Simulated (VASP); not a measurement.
# Au in VASP: single point with PBE

Aim: the single point of Au with PBE.

Everything below comes from runs of VASP 6.6.1. Logs are shortened: lines on timing, memory, paths and dates and some standing lists are left out, and cuts for length are marked.

### Step 1. The cell of the first run

The cell holds a slab with vacuum, 7 atoms: a = 2.884 Å, b = 2.884 Å, c = 29.127 Å, α = 90.00°, β = 90.00°, γ = 60.00°.

### Step 2. Single point, PBE

Input file INCAR:

```
  PREC = Accurate
  ENCUT = 520
  EDIFF = 1E-6
  ISMEAR = 0
  SIGMA = 0.1
  LREAL = F
  LASPH = T
  NELM = 60
  ALGO = Fast
  ISIF = 2
  LWAVE = F
  LCHARG = F
  LDIPOL = T
  IDIPOL = 3
  DIPOL = 0.5 0.5 0.500
  GGA = PE
  NBANDS = 48
```

Input file KPOINTS:

```
regular mesh
0
Gamma
  16 16 1
```

Input file POSCAR:

```
Au
1.0
    2.8835814537      0.0000000000      0.0000000000
    1.4417907268      2.4972547928      0.0000000000
    0.0000000000      0.0000000000     29.1266063865
Au
7
Direct
    0.0000000000      0.0000000000      0.2450819661
    0.3333333333      0.3333333333      0.3311439193
    0.6666666667      0.6666666667      0.4154579814
    0.0000000000      0.0000000000      0.4998450509
    0.3333333333      0.3333333333      0.5842642150
    0.6666666667      0.6666666667      0.6688871438
    0.3333333333      0.3333333333      0.7553197237
```

Potentials or basis: VASP PAW PBE potentials, release 64 (Au).

Started as:

```console
cat potpaw_PBE.64/Au/POTCAR > POTCAR
mpirun -np 1 vasp_std > vasp.out
```

OUTCAR:

```text
PREC = Accurate
   ENCUT = 520
   EDIFF = 1E-6
   ISMEAR = 0
   LREAL = F
   LASPH = T
   NELM = 60
   ISIF = 2
   GGA = PE

 ion  position               nearest neighbor table
   1  0.000  0.000  0.245-   2 3.01   2 3.01   2 3.01
   2  0.333  0.333  0.331-   3 2.97   3 2.97   3 2.97   1 3.01   1 3.01   1 3.01
   3  0.667  0.667  0.415-   2 2.97   2 2.97   2 2.97   4 2.97   4 2.97   4 2.97
   4  0.000  0.000  0.500-   3 2.97   3 2.97   3 2.97   5 2.97   5 2.97   5 2.97
   5  0.333  0.333  0.584-   4 2.97   4 2.97   4 2.97   6 2.97   6 2.97   6 2.97
   6  0.667  0.667  0.669-   5 2.97   5 2.97   5 2.97   7 3.02   7 3.02   7 3.02
   7  0.333  0.333  0.755-   6 3.02   6 3.02   6 3.02

  LATTYP: Found a hexagonal cell.
 ALAT       =     2.8835814537
 C/A-ratio  =    10.1008439867

  Lattice vectors:

 A1 = (  -1.4417907268,  -2.4972547928,   0.0000000000)
 A2 = (   2.8835814537,   0.0000000000,   0.0000000000)
 A3 = (   0.0000000000,   0.0000000000,  29.1266063865)

Analysis of symmetry for initial positions (statically):
=====================================================================
 Subroutine PRICEL returns:
 Original cell was already a primitive cell.

 Routine SETGRP: Setting up the symmetry group for a
 hexagonal supercell.

 Subroutine GETGRP returns: Found  6 space group operations
 (whereof  6 operations were pure point group operations)
 out of a pool of 24 trial point group operations.

The static configuration has the point symmetry C_3v.

Analysis of symmetry for dynamics (positions and initial velocities):
=====================================================================
 Subroutine PRICEL returns:
 Original cell was already a primitive cell.

 Routine SETGRP: Setting up the symmetry group for a
 hexagonal supercell.

 Subroutine GETGRP returns: Found  6 space group operations
 (whereof  6 operations were pure point group operations)
 out of a pool of 24 trial point group operations.

The dynamic configuration has the point symmetry C_3v.

 Subroutine INISYM returns: Found  6 space group operations
 (whereof  6 operations are pure point group operations),
 and found     1 'primitive' translations

----------------------------------------------------------------------------------------

                                     Primitive cell

  volume of cell :     209.7418

  direct lattice vectors                    reciprocal lattice vectors
     2.883581454  0.000000000  0.000000000     0.346790967 -0.200219858  0.000000000
     1.441790727  2.497254793  0.000000000     0.000000000  0.400439716  0.000000000
     0.000000000  0.000000000 29.126606387     0.000000000  0.000000000  0.034332870

  length of vectors
     2.883581454  2.883581454 29.126606387     0.400439716  0.400439716  0.034332870

  position of ions in fractional coordinates (direct lattice)
     0.000000000  0.000000000  0.245081966
     0.333333333  0.333333333  0.331143919
     0.666666667  0.666666667  0.415457981
     0.000000000  0.000000000  0.499845051
     0.333333333  0.333333333  0.584264215
     0.666666667  0.666666667  0.668887144
     0.333333333  0.333333333  0.755319724

  ion indices of the primitive-cell ions
   primitive index   ion index
                 1           1
                 2           2
                 3           3
                 4           4
                 5           5
                 6           6
                 7           7

----------------------------------------------------------------------------------------

 KPOINTS: regular mesh

Automatic generation of k-mesh.
 Grid dimensions read from file:
 generate k-points for:   16   16    1

 Generating k-lattice:

  Cartesian coordinates                     Fractional coordinates (reciprocal lattice)
     0.021674435 -0.012513741  0.000000000     0.062500000 -0.000000000  0.000000000
     0.000000000  0.025027482  0.000000000     0.000000000  0.062500000  0.000000000
     0.000000000  0.000000000  0.034332870     0.000000000  0.000000000  1.000000000

  Length of vectors
     0.025027482  0.025027482  0.034332870

  Shift w.r.t. Gamma in fractional coordinates (k-lattice)
     0.000000000  0.000000000  0.000000000

 Subroutine IBZKPT returns following result:
 ===========================================

 Found     30 irreducible k-points:

 Following reciprocal coordinates:
            Coordinates               Weight
  0.000000  0.000000  0.000000      1.000000
  0.062500  0.000000  0.000000      6.000000
  0.125000  0.000000  0.000000      6.000000
  0.187500  0.000000  0.000000      6.000000
  0.250000  0.000000  0.000000      6.000000
  0.312500  0.000000  0.000000      6.000000
[... 16 lines left out ...]
  0.375000  0.187500  0.000000      6.000000
  0.437500  0.187500  0.000000     12.000000
 [... further k-points ...]
   k-points           NKPTS =     30   k-points in BZ     NKDIM =     30   number of bands    NBANDS=     48
   number of dos      NEDOS =    301   number of ions     NIONS =      7
   total plane-waves  NPLWV = 129024
   dimension x,y,z NGX =    24 NGY =   24 NGZ =  224
   dimension x,y,z NGXF=    48 NGYF=   48 NGZF=  448
   ions per type =               7
   NGX,Y,Z   is equivalent  to a cutoff of  13.84, 13.84, 12.79 a.u.
   NGXF,Y,Z  is equivalent  to a cutoff of  27.67, 27.67, 25.57 a.u.
 SYSTEM =  unknown system
   PREC   = accura    normal or accurate (medium, high low for compatibility)
   ISTART =      0    job   : 0-new  1-cont  2-samecut
   ICHARG =      2    charge: 1-file 2-atom 10-const
   ISPIN  =      1    spin polarized calculation?
   LNONCOLLINEAR =      F non collinear calculations
   LSORBIT =      F    spin-orbit coupling
   LASPH  =      T    aspherical Exc in radial PAW
   ENCUT  =  520.0 eV  38.22 Ry    6.18 a.u.   5.36  5.36 54.16*2*pi/ulx,y,z
   NELM   =     60;   NELMIN=  2; NELMDL= -5     # of ELM steps
   EDIFF  = 0.1E-05   stopping-criterion for ELM
   LREAL  =      F    real-space projection
   EDIFFG = 0.1E-04   stopping-criterion for IOM
   NSW    =      0    number of steps for IOM
   IBRION =     -1    ionic relax: 0-MD 1-quasi-New 2-CG
   NFREE  =      0    steps in history (QN), initial steepest desc. (CG)
   ISIF   =      2    stress and relaxation
   ISYM   =      2    0-nonsym 1-usesym 2-fastsym
   POTIM  = 0.5000    time-step for ionic-motion
   TEBEG  =    0.0;   TEEND  =   0.0 temperature during run
   PSTRESS=    0.0 pullay stress
   NELECT =      77.0000    total number of electrons
   NUPDOWN=      -1.0000    fix difference up-down
   EMIN   =  10.00;   EMAX   =-10.00  energy-range for DOS
   EFERMI =   0.00;   METHOD = LEGACY
   ISMEAR =     0;   SIGMA  =   0.10  broadening in eV -4-tet -1-fermi 0-gaus
   EFERMI_NEDOS =   21; number of points for ismear=-14 and -15
   IALGO  =     68    algorithm
   IMIX   =      4    mixing-type and parameters
     AMIX     =   0.40;   BMIX     =  1.00
     AMIX_MAG =   1.60;   BMIX_MAG =  1.00
  volume/ion in A,a.u.               =      29.96       202.20
  Fermi-wavevector in a.u.,A,eV,Ry     =   1.172223  2.215179 18.695844  1.374106
  Thomas-Fermi vector in A             =   2.308654
   LORBIT       =      0    0 simple, 1 ext, 2 COOP (PROOUT), +10 PAW based schemes
   GGA     = PE    functional components
   LHFCALC =     F    Hartree Fock is set to
   AEXX    =    0.0000 exact exchange contribution
   IVDW    =     0    specifies the selected vdW correction
   LEPSILON=     F    determine dielectric tensor
   LRPA    =     F    only Hartree local field effects (RPA)
 non-spin polarized calculation
 RMM-DIIS sequential band-by-band and
 Gauss-broadening in eV      SIGMA  =   0.10
  energy-cutoff  :      520.00
  volume of cell :      209.74
 maximum number of plane-waves:      5737
 NGX is ok and might be reduce to    24

 dipolmoment           0.000000      0.000000     -0.000322 electrons x Angstroem

 number of electron      77.0000012 magnetization

 dipolmoment           0.000000      0.000000      0.000278 electrons x Angstroem

 Free energy of the ion-electron system (eV)
  ---------------------------------------------------
  ext. energy  EPLUGINS =         0.00000000
  ---------------------------------------------------
  free energy    TOTEN  =       -21.92638370 eV

  energy without entropy =      -21.91300830  energy(sigma->0) =      -21.91969600

 E-fermi :   3.0087     XC(G=0):  -7.9519

 val. band max:        2.9934399699   @ k =   0.5000   0.2500   0.0000
 cond. band min:       3.0092925435   @ k =   0.1250   0.0625   0.0000
 fundamental gap:      0.0158525736
 Fermi energy:         3.0086989533

 k-point     1 :       0.0000    0.0000    0.0000
  band No.  band energies     occupation
      1      -6.2464      2.00000
      2      -5.7844      2.00000
      3      -5.1491      2.00000
      4      -4.5369      2.00000
      5      -4.1510      2.00000
      6      -3.9074      2.00000
[... 40 lines left out ...]
     47       9.2167      0.00000
     48       9.4490      0.00000

 k-point     2 :       0.0625    0.0000    0.0000
  band No.  band energies     occupation
      1      -6.1248      2.00000
      2      -5.6641      2.00000
      3      -5.0295      2.00000
      4      -4.4172      2.00000
      5      -4.0380      2.00000
      6      -3.7942      2.00000
[... 40 lines left out ...]
     47       9.3067      0.00000
     48       9.5370      0.00000

 k-point     3 :       0.1250    0.0000    0.0000
  band No.  band energies     occupation
      1      -5.7707      2.00000
      2      -5.3167      2.00000
      3      -4.6882      2.00000
      4      -4.0795      2.00000
      5      -3.7237      2.00000
      6      -3.4767      2.00000
[... 1060 lines left out ...]
     47      11.2247      0.00000
     48      11.3604      0.00000

 k-point    24 :       0.4375    0.1875    0.0000
  band No.  band energies     occupation
      1      -3.2089      2.00000
      2      -3.0386      2.00000
      3      -2.9563      2.00000
      4      -2.7598      2.00000
      5      -2.6114      2.00000
      6      -2.5199      2.00000
[... 40 lines left out ...]
     47      10.2658      0.00000
     48      10.6233      0.00000

 [... further k-points ...]

------------------------ aborting loop because EDIFF is reached ----------------------------------------

 vacuum level on the upper side and lower side of the slab       (xc-potential included)        -0.130        -0.177

  FORCE on cell =-STRESS in cart. coord.  units (eV):
  Direction    XX          YY          ZZ          XY          YZ          ZX
  --------------------------------------------------------------------------------------
  -------------------------------------------------------------------------------------
  Total       -0.5783491     -0.5783491     -0.1545598      0.0000000      0.0000000     -0.0000000
  in kB       -4.4178983     -4.4178983     -1.1806528      0.0000000      0.0000000     -0.0000000
  external PRESSURE =      -3.3388164 kB  Pullay stress =       0.0000000 kB

 VOLUME and BASIS-vectors are now :
 -----------------------------------------------------------------------------
  energy-cutoff  :      520.00
  volume of cell :      209.74
      direct lattice vectors                 reciprocal lattice vectors
     2.883581454  0.000000000  0.000000000     0.346790967 -0.200219858  0.000000000
     1.441790727  2.497254793  0.000000000     0.000000000  0.400439716  0.000000000
     0.000000000  0.000000000 29.126606387     0.000000000  0.000000000  0.034332870

 POSITION                                       TOTAL-FORCE (eV/Angst)
 -----------------------------------------------------------------------------------
      0.00000      0.00000      7.13841        -0.000000     -0.000000      0.004787
      1.44179      0.83242      9.64510        -0.000000     -0.000000      0.000561
      2.88358      1.66484     12.10088         0.000000      0.000000     -0.002535
      0.00000      0.00000     14.55879         0.000000      0.000000      0.000357
      1.44179      0.83242     17.01763        -0.000000      0.000000      0.002701
      2.88358      1.66484     19.48241         0.000000      0.000000     -0.000123
      1.44179      0.83242     21.99990         0.000000      0.000000     -0.005749
 -----------------------------------------------------------------------------------
    total drift:                                0.000000      0.000000     -0.001022

  FREE ENERGIE OF THE ION-ELECTRON SYSTEM (eV)
  ---------------------------------------------------
  free  energy   TOTEN  =       -21.9263837020 eV

  energy  without entropy=      -21.9130083050  energy(sigma->0) =      -21.91969600

 vacuum level on the upper side and lower side of the slab         8.280         8.220
```

Wall time 13 min (1 thread of AMD EPYC 9755, shared host); peak memory 0.44 GiB.

What came out:

- Free energy: -21.9264 eV
- Largest force: 0.006 eV/Å
- Band gap on the k mesh: zero (an odd number of electrons rules out a gap without spin polarisation)

Forces in eV/Å, atoms in the order of the input:
```
Au   0.000  0.000  0.005
Au   0.000  0.000  0.001
Au   0.000  0.000 -0.003
Au   0.000  0.000  0.000
Au   0.000  0.000  0.003
Au   0.000  0.000  0.000
Au   0.000  0.000 -0.006
```

Caveat: spin-orbit coupling is left out, which moves the levels of the heavy elements.
